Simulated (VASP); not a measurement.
# Li2P (I4/mmm) in VASP: relaxation of cell and atoms with PBE

Aim: the relaxation of cell and atoms of Li2P with PBE.

Program: VASP 6.6.1. These are calculated values, not measurements. Logs are shortened: lines on timing, memory, paths and dates and some standing lists are left out, and cuts for length are marked.

## Step 1: The cell of the first run

It takes space group I4/mmm (No. 139, tetragonal). Conventional cell: a = 4.138 Å, b = 4.138 Å, c = 11.496 Å, α = 90.00°, β = 90.00°, γ = 90.00°. Within 3.2 Å of Li (site symmetry mmm) lie 4 P at 2.39 Å and 8 Li at 2.90 to 2.93 Å. Li (site symmetry 4mm) has 5 P at 2.52 to 3.05 Å and 8 Li at 2.90 to 3.37 Å within 3.4 Å. Within 3.1 Å of P (site symmetry 4mm) lie 1 P at 2.38 Å and 9 Li at 2.39 to 3.05 Å.

## Step 2: Relaxation of cell and atoms, PBE

Contents of INCAR:

```
  PREC = Accurate
  ENCUT = 600
  EDIFF = 1E-6
  ISMEAR = 0
  SIGMA = 0.1
  LREAL = False
  LASPH = True
  NELM = 80
  ALGO = Normal
  ISIF = 3
  LWAVE = False
  LCHARG = False
  GGA = PE
  IBRION = 2
  NSW = 100
  EDIFFG = -0.01
```

Contents of KPOINTS:

```
Automatic mesh
0
Gamma
  12 12 12
```

Contents of POSCAR:

```
Li2P
1.0
   -2.0691727141      2.0691727141      5.7482089362
    2.0691727141     -2.0691727141      5.7482089362
    2.0691727141      2.0691727141     -5.7482089362
Li P
4 2
Direct
    0.5000000000      0.0000000000      0.5000000000
    0.0000000000      0.5000000000      0.5000000000
    0.3226437726      0.3226437726      0.0000000000
    0.6773562274      0.6773562274      0.0000000000
    0.1033277652      0.1033277652      0.0000000000
    0.8966722348      0.8966722348      0.0000000000
```

Potentials or basis: VASP PAW PBE potentials, release 64 (Li_sv, P).

Started as:

```
> cat potpaw_PBE.64/Li_sv/POTCAR potpaw_PBE.64/P/POTCAR > POTCAR
> mpirun -np 1 vasp_std > vasp.out
```

OUTCAR:

```text
PREC = Accurate
   ENCUT = 600
   EDIFF = 1E-6
   ISMEAR = 0
   LREAL = False
   LASPH = True
   NELM = 80
   ISIF = 3
   GGA = PE
   IBRION = 2
   NSW = 100
   EDIFFG = -0.01

 ion  position               nearest neighbor table
   1  0.500  0.000  0.500-   5 2.39   6 2.39   5 2.39   6 2.39
   2  0.000  0.500  0.500-   5 2.39   6 2.39   5 2.39   6 2.39
   3  0.323  0.323  0.000-   5 2.52
   4  0.677  0.677  0.000-   6 2.52
   5  0.103  0.103  0.000-   6 2.38   2 2.39   1 2.39   2 2.39   1 2.39   3 2.52
   6  0.897  0.897  0.000-   5 2.38   2 2.39   1 2.39   1 2.39   2 2.39   4 2.52

  LATTYP: Found a body centered tetragonal cell.
 ALAT       =     4.1383454282
 C/A-ratio  =     2.7780227803

  Lattice vectors:

 A1 = (  -2.0691727141,   2.0691727141,   5.7482089362)
 A2 = (   2.0691727141,  -2.0691727141,   5.7482089362)
 A3 = (   2.0691727141,   2.0691727141,  -5.7482089362)

Analysis of symmetry for initial positions (statically):
=====================================================================
 Subroutine PRICEL returns:
 Original cell was already a primitive cell.

 Routine SETGRP: Setting up the symmetry group for a
 body centered tetragonal supercell.

 Subroutine GETGRP returns: Found 16 space group operations
 (whereof 16 operations were pure point group operations)
 out of a pool of 16 trial point group operations.

The static configuration has the point symmetry D_4h.

Analysis of symmetry for dynamics (positions and initial velocities):
=====================================================================
 Subroutine PRICEL returns:
 Original cell was already a primitive cell.

 Routine SETGRP: Setting up the symmetry group for a
 body centered tetragonal supercell.

 Subroutine GETGRP returns: Found 16 space group operations
 (whereof 16 operations were pure point group operations)
 out of a pool of 16 trial point group operations.

The dynamic configuration has the point symmetry D_4h.

 Subroutine INISYM returns: Found 16 space group operations
 (whereof 16 operations are pure point group operations),
 and found     1 'primitive' translations

----------------------------------------------------------------------------------------

                                     Primitive cell

  volume of cell :      98.4433

  direct lattice vectors                    reciprocal lattice vectors
    -2.069172714  2.069172714  5.748208936     0.000000000  0.241642467  0.086983616
     2.069172714 -2.069172714  5.748208936     0.241642467  0.000000000  0.086983616
     2.069172714  2.069172714 -5.748208936     0.241642467  0.241642467  0.000000000

  length of vectors
     6.450182743  6.450182743  6.450182743     0.256821400  0.256821400  0.341734055

  position of ions in fractional coordinates (direct lattice)
     0.500000000  0.000000000  0.500000000
     0.000000000  0.500000000  0.500000000
     0.322643773  0.322643773  0.000000000
     0.677356227  0.677356227  0.000000000
     0.103327765  0.103327765  0.000000000
     0.896672235  0.896672235  0.000000000

  ion indices of the primitive-cell ions
   primitive index   ion index
                 1           1
                 2           2
                 3           3
                 4           4
                 5           5
                 6           6

----------------------------------------------------------------------------------------

 KPOINTS: Automatic mesh

Automatic generation of k-mesh.
 Grid dimensions read from file:
 generate k-points for:   12   12   12

 Generating k-lattice:

  Cartesian coordinates                     Fractional coordinates (reciprocal lattice)
     0.000000000  0.020136872  0.007248635     0.083333333  0.000000000  0.000000000
     0.020136872  0.000000000  0.007248635     0.000000000  0.083333333  0.000000000
     0.020136872  0.020136872  0.000000000     0.000000000  0.000000000  0.083333333

  Length of vectors
     0.021401783  0.021401783  0.028477838

  Shift w.r.t. Gamma in fractional coordinates (k-lattice)
     0.000000000  0.000000000  0.000000000

 Subroutine IBZKPT returns following result:
 ===========================================

 Found    163 irreducible k-points:

 Following reciprocal coordinates:
            Coordinates               Weight
  0.000000  0.000000  0.000000      1.000000
  0.083333  0.000000 -0.000000      8.000000
  0.166667  0.000000  0.000000      8.000000
  0.250000  0.000000  0.000000      8.000000
  0.333333  0.000000  0.000000      8.000000
  0.416667  0.000000  0.000000      8.000000
[... 16 lines left out ...]
  0.500000  0.166667 -0.000000     16.000000
 -0.416667  0.166667  0.000000     16.000000
 [... further k-points ...]
   k-points           NKPTS =    163   k-points in BZ     NKDIM =    163   number of bands    NBANDS=     15
   number of dos      NEDOS =    301   number of ions     NIONS =      6
   total plane-waves  NPLWV = 157464
   dimension x,y,z NGX =    54 NGY =   54 NGZ =   54
   dimension x,y,z NGXF=   108 NGYF=  108 NGZF=  108
   ions per type =               4   2
   NGX,Y,Z   is equivalent  to a cutoff of  13.92, 13.92, 13.92 a.u.
   NGXF,Y,Z  is equivalent  to a cutoff of  27.84, 27.84, 27.84 a.u.
 SYSTEM =  unknown system
   PREC   = accura    normal or accurate (medium, high low for compatibility)
   ISTART =      0    job   : 0-new  1-cont  2-samecut
   ICHARG =      2    charge: 1-file 2-atom 10-const
   ISPIN  =      1    spin polarized calculation?
   LNONCOLLINEAR =      F non collinear calculations
   LSORBIT =      F    spin-orbit coupling
   LASPH  =      T    aspherical Exc in radial PAW
   ENCUT  =  600.0 eV  44.10 Ry    6.64 a.u.  12.88 12.88 12.88*2*pi/ulx,y,z
   NELM   =     80;   NELMIN=  2; NELMDL= -5     # of ELM steps
   EDIFF  = 0.1E-05   stopping-criterion for ELM
   LREAL  =      F    real-space projection
   EDIFFG = -.1E-01   stopping-criterion for IOM
   NSW    =    100    number of steps for IOM
   IBRION =      2    ionic relax: 0-MD 1-quasi-New 2-CG
   NFREE  =      1    steps in history (QN), initial steepest desc. (CG)
   ISIF   =      3    stress and relaxation
   ISYM   =      2    0-nonsym 1-usesym 2-fastsym
   POTIM  = 0.5000    time-step for ionic-motion
   TEBEG  =    0.0;   TEEND  =   0.0 temperature during run
   PSTRESS=    0.0 pullay stress
   NELECT =      22.0000    total number of electrons
   NUPDOWN=      -1.0000    fix difference up-down
   EMIN   =  10.00;   EMAX   =-10.00  energy-range for DOS
   EFERMI =   0.00;   METHOD = LEGACY
   ISMEAR =     0;   SIGMA  =   0.10  broadening in eV -4-tet -1-fermi 0-gaus
   EFERMI_NEDOS =   21; number of points for ismear=-14 and -15
   IALGO  =     38    algorithm
   IMIX   =      4    mixing-type and parameters
     AMIX     =   0.40;   BMIX     =  1.00
     AMIX_MAG =   1.60;   BMIX_MAG =  1.00
  volume/ion in A,a.u.               =      16.41       110.72
  Fermi-wavevector in a.u.,A,eV,Ry     =   0.993468  1.877382 13.428650  0.986978
  Thomas-Fermi vector in A             =   2.125351
   LORBIT       =      0    0 simple, 1 ext, 2 COOP (PROOUT), +10 PAW based schemes
   GGA     = PE    functional components
   LHFCALC =     F    Hartree Fock is set to
   AEXX    =    0.0000 exact exchange contribution
   IVDW    =     0    specifies the selected vdW correction
   LEPSILON=     F    determine dielectric tensor
   LRPA    =     F    only Hartree local field effects (RPA)
 conjugate gradient relaxation of ions
 non-spin polarized calculation
 Gauss-broadening in eV      SIGMA  =   0.10
  energy-cutoff  :      600.00
  volume of cell :       98.44
 maximum number of plane-waves:      3312
 NGX is ok and might be reduce to    54

--------------------------------------- Ionic step        1  -------------------------------------------

 number of electron      22.0000000 magnetization

 Free energy of the ion-electron system (eV)
  ---------------------------------------------------
  ext. energy  EPLUGINS =         0.00000000
  ---------------------------------------------------
  free energy    TOTEN  =       -20.89150456 eV

  energy without entropy =      -20.88231009  energy(sigma->0) =      -20.88690732

------------------------ aborting loop because EDIFF is reached ----------------------------------------

  FORCE on cell =-STRESS in cart. coord.  units (eV):
  Direction    XX          YY          ZZ          XY          YZ          ZX
  --------------------------------------------------------------------------------------
  -------------------------------------------------------------------------------------
  Total        0.1812566      0.1812566     -0.1546144      0.0000000     -0.0000000      0.0000000
  in kB        2.9499762      2.9499762     -2.5163705      0.0000000     -0.0000000      0.0000000
  external PRESSURE =       1.1278606 kB  Pullay stress =       0.0000000 kB
[... 101 lines left out ...]
  FREE ENERGIE OF THE ION-ELECTRON SYSTEM (eV)
  ---------------------------------------------------
  free  energy   TOTEN  =       -20.8928752931 eV

  energy  without entropy=      -20.8842514682  energy(sigma->0) =      -20.88856338

[... ionic steps 4 to 7 ...]

--------------------------------------- Ionic step        8  -------------------------------------------

 number of electron      22.0000001 magnetization

------------------------ aborting loop because EDIFF is reached ----------------------------------------
[... 75 lines left out ...]
--------------------------------------- Ionic step       10  -------------------------------------------

 number of electron      22.0000001 magnetization

 Free energy of the ion-electron system (eV)
  ---------------------------------------------------
  ext. energy  EPLUGINS =         0.00000000
  ---------------------------------------------------
  free energy    TOTEN  =       -20.89344652 eV

  energy without entropy =      -20.88492063  energy(sigma->0) =      -20.88918358

 E-fermi :   3.2936     XC(G=0):  -8.4198

 val. band max:        3.2900843584   @ k =   0.3333   0.0000   0.0000
 cond. band min:       3.2973831985   @ k =   0.5000   0.5000   0.4167
 fundamental gap:      0.0072988402
 Fermi energy:         3.2935823657

 k-point     1 :       0.0000    0.0000    0.0000
  band No.  band energies     occupation
      1     -43.7080      2.00000
      2     -43.7039      2.00000
      3     -42.4974      2.00000
      4     -42.4743      2.00000
      5      -8.4718      2.00000
      6      -5.4079      2.00000
      7      -1.3059      2.00000
      8       0.4327      2.00000
      9       0.4327      2.00000
     10       2.7243      2.00000
     11       2.7243      2.00000
     12       3.8422      0.00000
     13       5.1014      0.00000
     14       7.1948      0.00000
[... 401 lines left out ...]
      2     -43.7053      2.00000
      3     -42.4881      2.00000
      4     -42.4829      2.00000
      5      -8.3246      2.00000
      6      -5.2043      2.00000
      7      -1.0773      2.00000
      8      -0.4479      2.00000
      9       0.5179      2.00000
     10       0.9476      2.00000
     11       2.5813      2.00000
     12       4.4434      0.00000
     13       4.8843      0.00000
     14       6.7821      0.00000
     15       7.5820      0.00000

 [... further k-points ...]
[... 5 lines left out ...]
  --------------------------------------------------------------------------------------
  -------------------------------------------------------------------------------------
  Total        0.0112829      0.0112829      0.0248837      0.0000000      0.0000000      0.0000000
  in kB        0.1825535      0.1825535      0.4026106      0.0000000      0.0000000      0.0000000
  external PRESSURE =       0.2559059 kB  Pullay stress =       0.0000000 kB
[... 21 lines left out ...]
  FREE ENERGIE OF THE ION-ELECTRON SYSTEM (eV)
  ---------------------------------------------------
  free  energy   TOTEN  =       -20.8934465219 eV

  energy  without entropy=      -20.8849206336  energy(sigma->0) =      -20.88918358

 reached required accuracy - stopping structural energy minimisation
```

Wall time 43 min (1 thread of Intel Xeon Platinum 8259CL at 2.50GHz (Skylake/Cascade Lake), shared host); peak memory 0.55 GiB.

Results:

* Free energy: -20.8934 eV
* Relaxed volume: 16.50 Å³/atom
* Relaxed cell: a = 6.434 Å, b = 6.434 Å, c = 6.434 Å, α = 142.28°, β = 142.28°, γ = 54.41°
* Space group after relaxing (to 0.1 Å): I4/mmm (No. 139)
* Energy gained by relaxing: 0.3 meV/atom
* Ionic steps: 10
* Pressure after relaxing: 0.0 GPa
* Band gap on the k mesh: zero (bands 11 and 12 overlap by 1.25 eV)

Step by step:
| step | energy change (eV) | largest force (eV/Å) | pressure (GPa) | volume (Å³) |
| --- | --- | --- | --- | --- |
| 1 | 0.0000 | 0.0305 | 0.11 | 98.44 |
| 2 | -0.0007 | 0.0313 | 0.07 | 98.61 |
| 3 | -0.0014 | 0.0324 | 0.02 | 98.85 |
| 4 | -0.0011 | 0.0349 | -0.08 | 99.34 |
| 5 | -0.0015 | 0.0331 | -0.02 | 99.02 |
| 6 | -0.0017 | 0.0262 | -0.01 | 99.01 |
| 7 | -0.0019 | 0.0181 | 0.01 | 99.00 |
| 8 | -0.0019 | 0.0211 | 0.01 | 99.00 |
| 9 | -0.0019 | 0.0120 | 0.04 | 99.04 |
| 10 | -0.0019 | 0.0018 | 0.03 | 99.02 |

Final structure:
```xyz
6
Lattice="-2.0799 2.0799 5.7227 2.0799 -2.0799 5.7227 2.0799 2.0799 -5.7227" Properties=species:S:1:pos:R:3 pbc="T T T"
Li    0.0000    2.0799    0.0000
Li    2.0799    0.0000    0.0000
Li    0.0000    0.0000    3.6743
Li    0.0000    0.0000    7.7711
P     0.0000    0.0000    1.1796
P     0.0000    0.0000   10.2659
```

Levels at points of the mesh, in eV from the Fermi level:
```tsv
k point	band 7	band 8	band 9	band 10	band 11	band 12	band 13	band 14	band 15
(0.00, 0.00, 0.00)	-4.60	-2.86	-2.86	-0.57	-0.57	0.55	1.81	3.90	4.56
(0.50, 0.00, 0.00)	-4.36	-3.94	-2.52	-2.29	0.22	0.89	2.96	3.31	3.40
(0.50, 0.50, 0.00)	-3.90	-3.51	-3.37	-2.75	-1.67	-0.90	1.62	2.74	3.73
(0.50, 0.50, 0.50)	-3.17	-3.08	-3.08	-0.09	0.20	0.20	0.60	3.14	4.06
```

Caveat: the cutoff is under 1.25 times the usual one of these potentials, so pressure, stress and relaxed cells hold a basis-set (Pulay) error.
